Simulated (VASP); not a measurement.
A run of VASP 6.6.1 is set up as follows.

The input INCAR:

```
PREC = Accurate
ENCUT = 520
EDIFF = 1E-8
ISMEAR = -1
SIGMA = 0.08
LREAL = False
LASPH = True
NELM = 80
ALGO = Normal
ISIF = 2
LWAVE = False
LCHARG = False
GGA = PE
LEFG = True
NBANDS = 12
```

The input KPOINTS:

```
Automatic mesh
0
Gamma
  16 16 16
```

File POSCAR:

```
Nb
1.0
   -1.6325457000      1.6325457000      1.6325457000
    1.6325457000     -1.6325457000      1.6325457000
    1.6325457000      1.6325457000     -1.6325457000
Nb
1
Direct
    0.0000000000      0.0000000000      0.0000000000
```

Potentials or basis: VASP PAW PBE potentials, release 64 (Nb_sv).

Command:

```console
$ cat potpaw_PBE.64/Nb_sv/POTCAR > POTCAR
$ mpirun -np 1 vasp_std > vasp.out
```

Q: Predict the pressure.

A: 7.2 GPa.

Caveat: without QUAD_EFG the Cq values of the log hold for a quadrupole moment of 1 mb, not for the nuclei.

The VASP run behind this took 12 s of wall time on one MPI rank of Intel Xeon 6975P-C (Granite Rapids). The host was shared, so the time is rough.
